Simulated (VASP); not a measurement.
# MoSeS in VASP: single point with PBEsol+D4

Aim: the single point of MoSeS with PBEsol+D4.

Program: VASP 6.6.1. These are calculated values, not measurements. Logs are shortened: lines on timing, memory, paths and dates and some standing lists are left out, and cuts for length are marked.

## Step 1: The cell of the first run

The cell holds a slab with vacuum, 9 atoms: a = 5.363 Å, b = 5.363 Å, c = 24.337 Å, α = 90.00°, β = 90.00°, γ = 120.00°.

## Step 2: Single point, PBEsol+D4

Input file INCAR:

```
SYSTEM = MoSeS
PREC = Accurate
ENCUT = 400
EDIFF = 1E-6
ISMEAR = 0
SIGMA = 0.04
LREAL = .FALSE.
LASPH = .TRUE.
NELM = 120
ALGO = Normal
ISIF = 2
LWAVE = .FALSE.
LCHARG = .FALSE.
LDIPOL = .TRUE.
IDIPOL = 3
DIPOL = 0.5 0.5 0.614
GGA = PS
IVDW = 13
NBANDS = 49
GGA_COMPAT = .FALSE.
NELMDL = -8
```

Input file KPOINTS:

```
regular mesh
0
G
  9 9 1
  0 0 0
```

Input file POSCAR:

```
MoSeS
1.0
    5.3630928839      0.0000000000      0.0000000000
   -2.6815464420      4.6445746803      0.0000000000
    0.0000000000      0.0000000000     24.3366439943
S Mo Se
3 3 3
Direct
    0.5000000000      0.0000000000      0.5446205214
    0.1666666667      0.3333333333      0.5431478504
    0.8333333333      0.6666666667      0.5493914452
    0.8326642744      0.3323659507      0.6117477031
    0.4997016762      0.6673357256      0.6117477031
    0.1676340493      0.0002983238      0.6117477031
    0.5000000000      0.0000000000      0.6836345566
    0.1666666667      0.3333333333      0.6835184303
    0.8333333333      0.6666666667      0.6830452721
```

Potentials or basis: VASP PAW PBE potentials, release 64 (S, Mo_sv, Se).

The run is started by

```
cat potpaw_PBE.64/S/POTCAR potpaw_PBE.64/Mo_sv/POTCAR potpaw_PBE.64/Se/POTCAR > POTCAR
mpirun -np 1 vasp_std > vasp.out
```

OUTCAR:

```text
SYSTEM = MoSeS
   PREC = Accurate
   ENCUT = 400
   EDIFF = 1E-6
   ISMEAR = 0
   LREAL = .FALSE.
   LASPH = .TRUE.
   NELM = 120
   ISIF = 2
   GGA = PS
   IVDW = 13
   NELMDL = -8

 ion  position               nearest neighbor table
   1  0.500  0.000  0.545-   5 2.42   4 2.42   6 2.42
   2  0.167  0.333  0.543-   6 2.45   5 2.45   4 2.45
   3  0.833  0.667  0.549-   6 2.35   5 2.35   4 2.35
   4  0.833  0.332  0.612-   3 2.35   1 2.42   2 2.45   9 2.49   7 2.50   8 2.50   6 3.09   5 3.09
                             5 3.10   6 3.10   6 3.10   5 3.10
   5  0.500  0.667  0.612-   3 2.35   1 2.42   2 2.45   9 2.49   7 2.50   8 2.50   4 3.09   6 3.09
                             4 3.10   6 3.10   6 3.10   4 3.10
   6  0.168  0.000  0.612-   3 2.35   1 2.42   2 2.45   9 2.49   7 2.50   8 2.50   4 3.09   5 3.09
                             5 3.10   4 3.10   5 3.10   4 3.10
   7  0.500  0.000  0.684-   5 2.50   4 2.50   6 2.50
   8  0.167  0.333  0.684-   6 2.50   5 2.50   4 2.50
   9  0.833  0.667  0.683-   6 2.49   5 2.49   4 2.49

  LATTYP: Found a hexagonal cell.
 ALAT       =     5.3630928839
 C/A-ratio  =     4.5378002062

  Lattice vectors:

 A1 = (   5.3630928839,   0.0000000000,   0.0000000000)
 A2 = (  -2.6815464420,   4.6445746803,   0.0000000000)
 A3 = (   0.0000000000,   0.0000000000,  24.3366439943)

Analysis of symmetry for initial positions (statically):
=====================================================================
 Subroutine PRICEL returns:
 Original cell was already a primitive cell.

 Routine SETGRP: Setting up the symmetry group for a
 hexagonal supercell.

 Subroutine GETGRP returns: Found  3 space group operations
 (whereof  1 operations were pure point group operations)
 out of a pool of 24 trial point group operations.

The static configuration has the point symmetry C_1 .
 The point group associated with its full space group is C_3 .

Analysis of symmetry for dynamics (positions and initial velocities):
=====================================================================
 Subroutine PRICEL returns:
 Original cell was already a primitive cell.

 Routine SETGRP: Setting up the symmetry group for a
 hexagonal supercell.

 Subroutine GETGRP returns: Found  3 space group operations
 (whereof  1 operations were pure point group operations)
 out of a pool of 24 trial point group operations.

The dynamic configuration has the point symmetry C_1 .
 The point group associated with its full space group is C_3 .

 Subroutine INISYM returns: Found  3 space group operations
 (whereof  1 operations are pure point group operations),
 and found     1 'primitive' translations

----------------------------------------------------------------------------------------

                                     Primitive cell

  volume of cell :     606.2084

  direct lattice vectors                    reciprocal lattice vectors
     5.363092884  0.000000000  0.000000000     0.186459571  0.107652484  0.000000000
    -2.681546442  4.644574680  0.000000000     0.000000000  0.215304967  0.000000000
     0.000000000  0.000000000 24.336643994     0.000000000  0.000000000  0.041090300

  length of vectors
     5.363092884  5.363092884 24.336643994     0.215304967  0.215304967  0.041090300

  position of ions in fractional coordinates (direct lattice)
     0.500000000  0.000000000  0.544620521
     0.166666667  0.333333333  0.543147850
     0.833333333  0.666666667  0.549391445
     0.832664274  0.332365951  0.611747703
     0.499701676  0.667335726  0.611747703
     0.167634049  0.000298324  0.611747703
     0.500000000  0.000000000  0.683634557
     0.166666667  0.333333333  0.683518430
     0.833333333  0.666666667  0.683045272

  ion indices of the primitive-cell ions
   primitive index   ion index
                 1           1
                 2           2
                 3           3
                 4           4
                 5           5
                 6           6
                 7           7
                 8           8
                 9           9

----------------------------------------------------------------------------------------

 KPOINTS: regular mesh

Automatic generation of k-mesh.
 Grid dimensions read from file:
 generate k-points for:    9    9    1

 Generating k-lattice:

  Cartesian coordinates                     Fractional coordinates (reciprocal lattice)
     0.020717730  0.011961387  0.000000000     0.111111111  0.000000000  0.000000000
     0.000000000  0.023922774  0.000000000     0.000000000  0.111111111  0.000000000
     0.000000000  0.000000000  0.041090300     0.000000000  0.000000000  1.000000000

  Length of vectors
     0.023922774  0.023922774  0.041090300

  Shift w.r.t. Gamma in fractional coordinates (k-lattice)
     0.000000000  0.000000000  0.000000000

 Subroutine IBZKPT returns following result:
 ===========================================

 Found     15 irreducible k-points:

 Following reciprocal coordinates:
            Coordinates               Weight
  0.000000  0.000000  0.000000      1.000000
  0.111111  0.000000  0.000000      6.000000
  0.222222  0.000000  0.000000      6.000000
  0.333333  0.000000  0.000000      6.000000
  0.444444  0.000000  0.000000      6.000000
  0.111111  0.111111  0.000000      6.000000
  0.222222  0.111111  0.000000      6.000000
 -0.222222  0.333333  0.000000      6.000000
  0.333333  0.111111  0.000000      6.000000
 -0.333333  0.444444  0.000000      6.000000
  0.444444  0.111111  0.000000      6.000000
  0.222222  0.222222  0.000000      6.000000
  0.333333  0.222222  0.000000      6.000000
 -0.333333 -0.444444  0.000000      6.000000
  0.333333  0.333333  0.000000      2.000000
   k-points           NKPTS =     15   k-points in BZ     NKDIM =     15   number of bands    NBANDS=     49
   number of dos      NEDOS =    301   number of ions     NIONS =      9
   total plane-waves  NPLWV = 207360
   dimension x,y,z NGX =    36 NGY =   36 NGZ =  160
   dimension x,y,z NGXF=    72 NGYF=   72 NGZF=  320
   ions per type =               3   3   3
   NGX,Y,Z   is equivalent  to a cutoff of  11.16, 11.16, 10.93 a.u.
   NGXF,Y,Z  is equivalent  to a cutoff of  22.32, 22.32, 21.86 a.u.
 SYSTEM =  MoSeS
   PREC   = accura    normal or accurate (medium, high low for compatibility)
   ISTART =      0    job   : 0-new  1-cont  2-samecut
   ICHARG =      2    charge: 1-file 2-atom 10-const
   ISPIN  =      1    spin polarized calculation?
   LNONCOLLINEAR =      F non collinear calculations
   LSORBIT =      F    spin-orbit coupling
   LASPH  =      T    aspherical Exc in radial PAW
   ENCUT  =  400.0 eV  29.40 Ry    5.42 a.u.   8.75  8.75 39.69*2*pi/ulx,y,z
   NELM   =    120;   NELMIN=  2; NELMDL= -8     # of ELM steps
   EDIFF  = 0.1E-05   stopping-criterion for ELM
   LREAL  =      F    real-space projection
   EDIFFG = 0.1E-04   stopping-criterion for IOM
   NSW    =      0    number of steps for IOM
   IBRION =     -1    ionic relax: 0-MD 1-quasi-New 2-CG
   NFREE  =      0    steps in history (QN), initial steepest desc. (CG)
   ISIF   =      2    stress and relaxation
   ISYM   =      2    0-nonsym 1-usesym 2-fastsym
   POTIM  = 0.5000    time-step for ionic-motion
   TEBEG  =    0.0;   TEEND  =   0.0 temperature during run
   PSTRESS=    0.0 pullay stress
   NELECT =      78.0000    total number of electrons
   NUPDOWN=      -1.0000    fix difference up-down
   EMIN   =  10.00;   EMAX   =-10.00  energy-range for DOS
   EFERMI =   0.00;   METHOD = LEGACY
   ISMEAR =     0;   SIGMA  =   0.04  broadening in eV -4-tet -1-fermi 0-gaus
   EFERMI_NEDOS =   21; number of points for ismear=-14 and -15
   IALGO  =     38    algorithm
   IMIX   =      4    mixing-type and parameters
     AMIX     =   0.40;   BMIX     =  1.00
     AMIX_MAG =   1.60;   BMIX_MAG =  1.00
  volume/ion in A,a.u.               =      67.36       454.54
  Fermi-wavevector in a.u.,A,eV,Ry     =   0.826480  1.561821  9.293722  0.683069
  Thomas-Fermi vector in A             =   1.938519
   LORBIT       =      0    0 simple, 1 ext, 2 COOP (PROOUT), +10 PAW based schemes
   GGA     = PS    functional components
   LHFCALC =     F    Hartree Fock is set to
   AEXX    =    0.0000 exact exchange contribution
   IVDW    =    13    specifies the selected vdW correction
   LEPSILON=     F    determine dielectric tensor
   LRPA    =     F    only Hartree local field effects (RPA)
 non-spin polarized calculation
 Gauss-broadening in eV      SIGMA  =   0.04
  energy-cutoff  :      400.00
  volume of cell :      606.21
 maximum number of plane-waves:     11035
   NGX = 17   NGY = 17   NGZ = 79

 dipolmoment           0.000000      0.000000      0.000039 electrons x Angstroem

 number of electron      77.9999995 magnetization

 dipolmoment           0.000000      0.000000     -0.098173 electrons x Angstroem

 Free energy of the ion-electron system (eV)
  ---------------------------------------------------
  ext. energy  EPLUGINS =         0.00000000
  ---------------------------------------------------
  free energy    TOTEN  =       -66.99071192 eV

  energy without entropy =      -66.99071192  energy(sigma->0) =      -66.99071192

 E-fermi :  -1.8319     XC(G=0):  -3.3890

 val. band max:       -2.1600227192   @ k =   0.0000   0.0000   0.0000
 cond. band min:      -0.6683107712   @ k =   0.4444   0.0000   0.0000
 fundamental gap:      1.4917119480
 Fermi energy:        -1.8319414204

 k-point     1 :       0.0000    0.0000    0.0000
  band No.  band energies     occupation
      1     -62.7696      2.00000
      2     -62.7089      2.00000
      3     -62.7089      2.00000
      4     -37.0661      2.00000
      5     -37.0426      2.00000
      6     -37.0029      2.00000
[... 41 lines left out ...]
     48       1.4343      0.00000
     49       1.4877      0.00000
[... 726 lines left out ...]
     48       1.3027      0.00000
     49       2.0261      0.00000

------------------------ aborting loop because EDIFF is reached ----------------------------------------

 vacuum level on the upper side and lower side of the slab       (xc-potential included)        -0.358         0.337

  DFT-D4 for vdW energy calculation

  Edisp (eV):   -1.70157

  FORCE on cell =-STRESS in cart. coord.  units (eV):
  Direction    XX          YY          ZZ          XY          YZ          ZX
  --------------------------------------------------------------------------------------
  -------------------------------------------------------------------------------------
  Total       6.25689     6.25689    -4.71379    -0.00000     0.00000    -0.00000
  in kB      16.53664    16.53664   -12.45830    -0.00000     0.00000    -0.00000
  external pressure =        6.87 kB  Pullay stress =        0.00 kB

 VOLUME and BASIS-vectors are now :
 -----------------------------------------------------------------------------
  energy-cutoff  :      400.00
  volume of cell :      606.21
      direct lattice vectors                 reciprocal lattice vectors
     5.363092884  0.000000000  0.000000000     0.186459571  0.107652484  0.000000000
    -2.681546442  4.644574680  0.000000000     0.000000000  0.215304967  0.000000000
     0.000000000  0.000000000 24.336643994     0.000000000  0.000000000  0.041090300

 POSITION                                       TOTAL-FORCE (eV/Angst)
 -----------------------------------------------------------------------------------
      2.68155      0.00000     13.25424         0.000000      0.000000      1.071351
      0.00000      1.54819     13.21840         0.000000     -0.000000      1.513853
      2.68155      3.09638     13.37034         0.000000      0.000000     -0.381791
      3.57440      1.54370     14.88789         0.334795     -0.306531     -0.605664
      0.89045      3.09949     14.88789        -0.432861     -0.136676     -0.605664
      0.89824      0.00139     14.88789         0.098066      0.443206     -0.605664
      2.68155      0.00000     16.63737         0.000000      0.000000     -0.175012
      0.00000      1.54819     16.63454         0.000000     -0.000000     -0.214655
      2.68155      3.09638     16.62303        -0.000000      0.000000      0.003246
 -----------------------------------------------------------------------------------
    total drift:                                0.000002      0.000004      0.002316

  FREE ENERGIE OF THE ION-ELECTRON SYSTEM (eV)
  ---------------------------------------------------
  free  energy   TOTEN  =       -68.6922788763 eV

  energy  without entropy=      -68.6922788763  energy(sigma->0) =      -68.69227888

 vacuum level on the upper side and lower side of the slab         2.929         3.653
```

It took 19 min on 1 thread of Intel Xeon 8259CL, shared host; peak memory 0.63 GiB.

What came out:

```
Free energy                : -68.6923 eV
Largest force              : 1.514 eV/Å
Band gap on the k mesh     : 1.49 eV
Dispersion energy per atom : -0.189 eV
```

Forces in eV/Å, atoms in the order of the input:
```
S    0.000  0.000  1.071
S    0.000  0.000  1.514
S    0.000  0.000 -0.382
Mo   0.335 -0.307 -0.606
Mo  -0.433 -0.137 -0.606
Mo   0.098  0.443 -0.606
Se   0.000  0.000 -0.175
Se   0.000  0.000 -0.215
Se   0.000  0.000  0.003
```

Caveat: the PAW data sets were made with another functional, which shifts forces and pressure a little.
